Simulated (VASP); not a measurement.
Here is a VASP 6.6.1 calculation.

The input INCAR:

```
SYSTEM = B3As5
PREC = Accurate
ENCUT = 500
EDIFF = 1E-7
ISMEAR = 0
SIGMA = 0.2
LREAL = .FALSE.
LASPH = .TRUE.
NELM = 120
ALGO = Normal
ISIF = 3
LWAVE = .FALSE.
LCHARG = .FALSE.
GGA = PE
IBRION = 2
NSW = 36
EDIFFG = -0.08
GGA_COMPAT = .FALSE.
NELMIN = 4
```

KPOINTS

```
regular mesh
0
G
  3 3 3
  0 0 0
```

The input POSCAR:

```
B3As5
1.0
    5.1985663800      0.0000000000      0.0000000000
    0.0000000000      5.1985663800      0.0000000000
    0.0000000000      0.0000000000      6.3061335200
B As
3 5
Direct
    0.5000000000      0.5000000000      0.5000000000
    0.0000000000      0.0000000000      0.5000000000
    0.5000000000      0.5000000000      0.0000000000
    0.0000000000      0.5000000000      0.5000000000
    0.5000000000      0.0000000000      0.5000000000
    0.0000000000      0.0000000000      0.0000000000
    0.0000000000      0.5000000000      0.0000000000
    0.5000000000      0.0000000000      0.0000000000
```

Potentials or basis: VASP PAW PBE potentials, release 64 (B, As).

Run with:

```sh
$ cat potpaw_PBE.64/B/POTCAR potpaw_PBE.64/As/POTCAR > POTCAR
$ mpirun -np 1 vasp_std > vasp.out
```

Question: Predict the band gap on the k mesh.

Answer: Zero (bands 17 and 18 overlap by 1.69 eV).

Question: What does it give for the relaxed volume?

Answer: 15.17 Å³/atom.

Question: Estimate the relaxed cell.

Answer: a = 4.905 Å, b = 4.905 Å, c = 5.046 Å, α = 90.00°, β = 90.00°, γ = 90.00°.

Question: Predict the space group after relaxing (to 0.1 Å).

Answer: P4/mmm (No. 123).

Final structure:
```cif
data_structure
_symmetry_space_group_name_H-M 'P 1'
_symmetry_Int_Tables_number 1
_cell_length_a 4.9047
_cell_length_b 4.9047
_cell_length_c 5.0464
_cell_angle_alpha 90.000
_cell_angle_beta 90.000
_cell_angle_gamma 90.000
_cell_volume 121.40
loop_
_atom_site_label
_atom_site_type_symbol
_atom_site_fract_x
_atom_site_fract_y
_atom_site_fract_z
_atom_site_occupancy
B1 B 0.50000 0.50000 0.50000 1
B2 B 0.00000 0.00000 0.50000 1
B3 B 0.50000 0.50000 0.00000 1
As1 As 0.00000 0.50000 0.50000 1
As2 As 0.50000 0.00000 0.50000 1
As3 As 0.00000 0.00000 0.00000 1
As4 As 0.00000 0.50000 0.00000 1
As5 As 0.50000 0.00000 0.00000 1
```

Caveat: the k points lie up to 0.43 Å⁻¹ apart in the final cell, too coarse for converged energies and pressures of a metal; the volume moved by over 15 % at a fixed basis, so the end points are rough.

Timing: the PBE cell relaxation behind this (8 atoms in its input) took 6.8 min on one MPI rank of Intel Xeon 8481C. The host was shared, so the time is rough.
